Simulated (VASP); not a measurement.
# CdIn2O4 (R-3m) in VASP: single point with PBE

Aim: the single point of CdIn2O4 with PBE.

All numbers are computed with VASP 6.6.1; they aren't measurements. Logs are shortened: lines on timing, memory, paths and dates and some standing lists are left out, and cuts for length are marked.

## 1. The cell of the first run

It takes space group R-3m (No. 166, trigonal). The conventional cell has a = 3.649 Å, b = 3.649 Å, c = 27.287 Å, α = 90.00°, β = 90.00°, γ = 120.00°. Cd (site symmetry -3m) has 6 O at 2.38 Å within 3.1 Å. Within 2.7 Å of In (site symmetry 3m) lie 5 O at 2.02 to 2.33 Å. O (site symmetry 3m) has 1 In at 2.02 Å and 3 Cd at 2.38 Å within 2.7 Å. O (site symmetry 3m) has 4 In at 2.17 to 2.33 Å and 3 O at 2.78 Å within 2.9 Å.

## 2. Single point, PBE, collinear spin, ferromagnetic start

File INCAR:

```
  ALGO = Normal
  EDIFF = 1E-6
  ENCUT = 600
  GGA = PE
  GGA_COMPAT = False
  ISIF = 2
  ISMEAR = 0
  ISPIN = 2
  LASPH = True
  LCHARG = False
  LORBIT = 11
  LREAL = False
  LWAVE = False
  MAGMOM = 0 0 0 1 1 1 1
  NBANDS = 44
  NELM = 200
  PREC = Accurate
  SIGMA = 0.1
```

File KPOINTS:

```
k-points
0
Gamma
  6 6 6
```

File POSCAR:

```
CdIn2O4
1.0
    1.8244350463      1.0533380651      9.0958267330
   -1.8244350463      1.0533380651      9.0958267330
    0.0000000000     -2.1066761302      9.0958267330
Cd In O
1 2 4
Direct
    0.0000000000      0.0000000000      0.0000000000
    0.2188039793      0.2188039793      0.2188039793
    0.7811960207      0.7811960207      0.7811960207
    0.2927281497      0.2927281497      0.2927281497
    0.8664929404      0.8664929404      0.8664929404
    0.7072718503      0.7072718503      0.7072718503
    0.1335070596      0.1335070596      0.1335070596
```

Potentials or basis: VASP PAW PBE potentials, release 64 (Cd, In_d, O).

Launch:

```bash
$ cat potpaw_PBE.64/Cd/POTCAR potpaw_PBE.64/In_d/POTCAR potpaw_PBE.64/O/POTCAR > POTCAR
$ mpirun -np 1 vasp_std > vasp.out
```

OUTCAR:

```text
EDIFF = 1E-6
   ENCUT = 600
   GGA = PE
   ISIF = 2
   ISMEAR = 0
   ISPIN = 2
   LASPH = True
   LORBIT = 11
   LREAL = False
   NELM = 200
   PREC = Accurate

 ion  position               nearest neighbor table
   1  0.000  0.000  0.000-   6 2.38   4 2.38   6 2.38   6 2.38   4 2.38   4 2.38   2 3.77   3 3.77
                             2 3.77   3 3.77   2 3.77   3 3.77
   2  0.219  0.219  0.219-   4 2.02   5 2.17   5 2.17   5 2.17   7 2.33   3 3.54   3 3.54   3 3.54
                             1 3.77   1 3.77   1 3.77
   3  0.781  0.781  0.781-   6 2.02   7 2.17   7 2.17   7 2.17   5 2.33   2 3.54   2 3.54   2 3.54
                             1 3.77   1 3.77   1 3.77
   4  0.293  0.293  0.293-   2 2.02   1 2.38   1 2.38   1 2.38
   5  0.866  0.866  0.866-   2 2.17   2 2.17   2 2.17   3 2.33
   6  0.707  0.707  0.707-   3 2.02   1 2.38   1 2.38   1 2.38
   7  0.134  0.134  0.134-   3 2.17   3 2.17   3 2.17   2 2.33

  LATTYP: Found a trigonal (rhomboedric) cell.
 ALAT       =     9.3366026088
 COS(alpha) =     0.9236324146

  Lattice vectors:

 A1 = (   1.8244350463,   1.0533380651,   9.0958267330)
 A2 = (  -1.8244350463,   1.0533380651,   9.0958267330)
 A3 = (   0.0000000000,  -2.1066761302,   9.0958267330)

Analysis of symmetry for initial positions (statically):
=====================================================================
 Subroutine PRICEL returns:
 Original cell was already a primitive cell.

 Routine SETGRP: Setting up the symmetry group for a
 trigonal (rhombohedral) supercell.

 Subroutine GETGRP returns: Found 12 space group operations
 (whereof 12 operations were pure point group operations)
 out of a pool of 12 trial point group operations.

The static configuration has the point symmetry D_3d.

Analysis of symmetry for dynamics (positions and initial velocities):
=====================================================================
 Subroutine PRICEL returns:
 Original cell was already a primitive cell.

 Routine SETGRP: Setting up the symmetry group for a
 trigonal (rhombohedral) supercell.

 Subroutine GETGRP returns: Found 12 space group operations
 (whereof 12 operations were pure point group operations)
 out of a pool of 12 trial point group operations.

The dynamic configuration has the point symmetry D_3d.

Analysis of structural, dynamic, and magnetic symmetry:
=====================================================================
 Subroutine PRICEL returns:
 Original cell was already a primitive cell.

 Routine SETGRP: Setting up the symmetry group for a
 trigonal (rhombohedral) supercell.

[... 158 lines left out ...]
  ---------------------------------------------------
  ext. energy  EPLUGINS =         0.00000000
  ---------------------------------------------------
  free energy    TOTEN  =       -34.78419180 eV

  energy without entropy =      -34.77989825  energy(sigma->0) =      -34.78204503

 E-fermi :   3.9218     XC(G=0): -10.3718

 val. band max:        3.8202297727   @ k =   0.5000   0.0000  -0.0000
 cond. band min:       4.3574483476   @ k =   0.3333   0.3333   0.3333
 fundamental gap:      0.5372185749
 Fermi energy:         3.9217923668

 spin component 1

 k-point     1 :       0.0000    0.0000    0.0000
  band No.  band energies     occupation
      1     -15.0751      1.00000
      2     -14.3422      1.00000
      3     -13.0223      1.00000
      4     -12.6134      1.00000
      5     -10.0047      1.00000
      6     -10.0047      1.00000
[... 1093 lines left out ...]
     42      14.7447      0.00000
     43      15.3437      0.00000

 [... further k-points ...]

 spin component 2

 k-point     1 :       0.0000    0.0000    0.0000
  band No.  band energies     occupation
      1     -15.0751      1.00000
      2     -14.3423      1.00000
      3     -13.0224      1.00000
      4     -12.6136      1.00000
      5     -10.0047      1.00000
      6     -10.0047      1.00000
[... 1093 lines left out ...]
     42      14.7447      0.00000
     43      15.3437      0.00000

 [... further k-points ...]

 [bands above 43 left out]

------------------------ aborting loop because EDIFF is reached ----------------------------------------

  FORCE on cell =-STRESS in cart. coord.  units (eV):
  Direction    XX          YY          ZZ          XY          YZ          ZX
  --------------------------------------------------------------------------------------
  -------------------------------------------------------------------------------------
  Total        0.3981449      0.3981449      0.4256836      0.0000000     -0.0000000     -0.0000000
  in kB        6.0822194      6.0822194      6.5029122      0.0000000     -0.0000000     -0.0000000
  external PRESSURE =       6.2224503 kB  Pullay stress =       0.0000000 kB

 VOLUME and BASIS-vectors are now :
 -----------------------------------------------------------------------------
  energy-cutoff  :      600.00
  volume of cell :      104.88
      direct lattice vectors                 reciprocal lattice vectors
     1.824435046  1.053338065  9.095826733     0.274057441  0.158227137  0.036646843
    -1.824435046  1.053338065  9.095826733    -0.274057441  0.158227137  0.036646843
     0.000000000 -2.106676130  9.095826733     0.000000000 -0.316454275  0.036646843

 POSITION                                       TOTAL-FORCE (eV/Angst)
 -----------------------------------------------------------------------------------
      0.00000      0.00000      0.00000         0.000000      0.000000      0.000000
      0.00000      0.00000      5.97061         0.000000     -0.000000      0.011212
      0.00000      0.00000     21.31687         0.000000      0.000000     -0.011212
      0.00000      0.00000      7.98781         0.000000      0.000000     -0.017163
      0.00000      0.00000     23.64441         0.000000     -0.000000     -0.057737
      0.00000      0.00000     19.29967         0.000000     -0.000000      0.017163
      0.00000      0.00000      3.64307         0.000000      0.000000      0.057737
 -----------------------------------------------------------------------------------
    total drift:                                0.000000      0.000000     -0.000000

  FREE ENERGIE OF THE ION-ELECTRON SYSTEM (eV)
  ---------------------------------------------------
  free  energy   TOTEN  =       -34.7841918033 eV

  energy  without entropy=      -34.7798982475  energy(sigma->0) =      -34.78204503

 total charge

# of ion       s       p       d       tot
------------------------------------------
    1        0.304   0.216   9.637  10.157
    2        0.696   0.651  10.030  11.377
    3        0.696   0.651  10.030  11.377
    4        1.568   3.357   0.000   4.925
    5        1.567   3.424   0.000   4.991
    6        1.568   3.357   0.000   4.925
    7        1.567   3.424   0.000   4.991
--------------------------------------------------
tot          7.964  15.081  29.698  52.743

 magnetization (x)

# of ion       s       p       d       tot
------------------------------------------
    1        0.000   0.000  -0.000   0.000
    2        0.000   0.000  -0.000   0.000
    3        0.000   0.000  -0.000   0.000
    4       -0.000  -0.000   0.000  -0.000
    5        0.000   0.000   0.000   0.000
    6       -0.000  -0.000   0.000  -0.000
    7        0.000   0.000   0.000   0.000
--------------------------------------------------
tot          0.000  -0.000  -0.000  -0.000
```

stdout:

```text
POSCAR found type information on POSCAR CdInO
 POSCAR found :  3 types and       7 ions
 scaLAPACK will be used
 LDA part: xc-table for (Slater+PW92), standard interpolation
 POSCAR, INCAR and KPOINTS ok, starting setup
 FFT: planning ... GRIDC
 FFT: planning ... GRID_SOFT
 FFT: planning ... GRID
 WAVECAR not read
 entering main loop
```

Run time: 56 min. Hardware: 1 thread of Intel Xeon Platinum 8259CL at 2.50GHz (Skylake/Cascade Lake), shared host; peak memory 1.4 GiB.

What came out:

| Property | Result |
| --- | --- |
| Free energy | -34.7842 eV |
| Pressure | 0.6 GPa |
| Largest force | 0.058 eV/Å |
| Band gap on the k mesh | zero (filled and empty bands overlap) |
| Net moment | 0.00 μB per cell |
| Valence electrons inside the program's atomic spheres | Cd 10.16; In 11.38; O 4.92, 4.99 (each value once) |

Forces on the atoms (eV/Å):
```
Cd   0.000  0.000  0.000
In   0.000  0.000  0.011
In   0.000  0.000 -0.011
O    0.000  0.000 -0.017
O    0.000  0.000 -0.058
O    0.000  0.000  0.017
O    0.000  0.000  0.058
```

Levels at points of the mesh, in eV from the Fermi level:
Spin up:
| k point | band 29 | band 30 | band 31 | band 32 | band 33 | band 34 |
| --- | --- | --- | --- | --- | --- | --- |
| (0.00, 0.00, 0.00) | -0.88 | -0.49 | -0.14 | -0.14 | 2.53 | 3.56 |
| (0.50, 0.00, 0.00) | -1.51 | -0.96 | -0.10 | 3.75 | 4.00 | 4.54 |
| (0.50, 0.50, 0.00) | -1.52 | -1.44 | -0.11 | 3.52 | 4.22 | 4.62 |
| (0.50, 0.50, 0.50) | -0.85 | -0.16 | -0.16 | 0.86 | 1.49 | 3.73 |
Spin down:
```csv
k point,band 28,band 29,band 30,band 31,band 32,band 33,band 34,band 35
"(0.00, 0.00, 0.00)",-0.88,-0.88,-0.49,-0.14,-0.14,2.53,3.56,5.28
"(0.50, 0.00, 0.00)",-1.59,-1.51,-0.96,-0.10,3.75,4.00,4.54,4.72
"(0.50, 0.50, 0.00)",-1.59,-1.52,-1.44,-0.11,3.52,4.22,4.62,4.72
"(0.50, 0.50, 0.50)",-0.85,-0.85,-0.16,-0.16,0.86,1.49,3.73,5.50
```

Caveat: spin-orbit coupling is left out, which moves the levels of the heavy elements.
